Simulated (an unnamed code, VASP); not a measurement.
TaN: VASP beside the unnamed code

The input INCAR:

```
PREC = Accurate ; ENCUT = 700
EDIFF = 1E-6 ; ISMEAR = 0
SIGMA = 0.1 ; LREAL = F
LASPH = T ; NELM = 120
ALGO = Normal ; ISIF = 2
LWAVE = F ; LCHARG = F
GGA = PS ; NBANDS = 16
GGA_COMPAT = F
```

Contents of KPOINTS:

```
regular mesh
0
Gamma
  12 12 13
```

POSCAR

```
TaN
1.0
    2.9726295061     -0.0000003124      0.0017935839
   -1.4863150236      2.5743731369      0.0000000000
    1.4879139832      0.8590475387      2.6801719065
Ta N
1 1
Direct
    0.0000000000      0.0000000000      0.0000000000
    0.0000000000      0.5000000000      0.5000000000
```

Input for the unnamed code:

```yaml
crystal:
  lattice:
    - [2.9726295061, -3.124e-07, 0.0017935839]
    - [-1.4863150236, 2.5743731369, 0.0]
    - [1.4879139832, 0.8590475387, 2.6801719065]
  atoms:
    - { symbol: Ta, position: [0.0, 0.0, 0.0] }
    - { symbol: "N", position: [0.0, 0.5, 0.5] }
basis:
  ecutwfc: 420
kpoints:
  mp_grid: { grid: [12, 12, 13] }
hamiltonian:
  xc: pbesol
scf:
  occupations: { method: gaussian, width: 0.1 }
output:
  forces: true
  stress: true
  eigenvalues: true
  write_density: true
  write_potential: true
  elf: true
  volumetric_format: npy
```

Change from the starting cell: band edges of the strained film's bulk.

Alike in both runs: task single point; functional PBEsol; k mesh 12 × 12 × 13; occupations gaussian, width 0.1 eV; no spin polarisation.

|  | VASP | unnamed code |
| --- | --- | --- |
| version | VASP 6.6.1 | unnamed code |
| potentials or method | VASP PAW PBE potentials, release 64 (Ta_sv_GW, N) | scalar-relativistic, plane waves, PAW |
| plane-wave cutoff (eV) | 700 | 420 |
| valence electrons in the cell | 18 | 18 |

The unnamed code gave:

| Property | Result |
| --- | --- |
| gap on the k mesh at the Fermi level (eV) | none |
| pressure (GPa) | 8.5 |
| traceless stress, the component that is largest in VASP (GPa) | -8.41 |

What did VASP give for the same quantities?

gap on the k mesh at the Fermi level (eV): none; pressure (GPa): 8.6; traceless stress, the component that is largest in VASP (GPa): -8.39.

VASP's potentials were made for PBE, not for PBEsol. A gap of «none» marks a metal or a gap that the smearing closes. The functional is the same, so the differences come from potentials, cutoffs and numerics.

Neither program's run includes spin-orbit coupling.

How long it took:

|  | VASP | unnamed code |
| --- | --- | --- |
| wall time | not given | 2.2 s |
| run on | 1 core | 2 threads |
| processor | AMD EPYC 7571 | AMD EPYC 9R45 (Zen 5) |
| launch command | `mpirun -np 1 vasp_std > vasp.out` | `dft run input.yaml --threads 2 --pin off --max-ram 5120MiB --backend cpu --events-out ev --progress --plain --runs-dir out` |

Each run was timed once on a shared host, so it is rough. A time includes anything else that the run computed. The unnamed code was a development build.
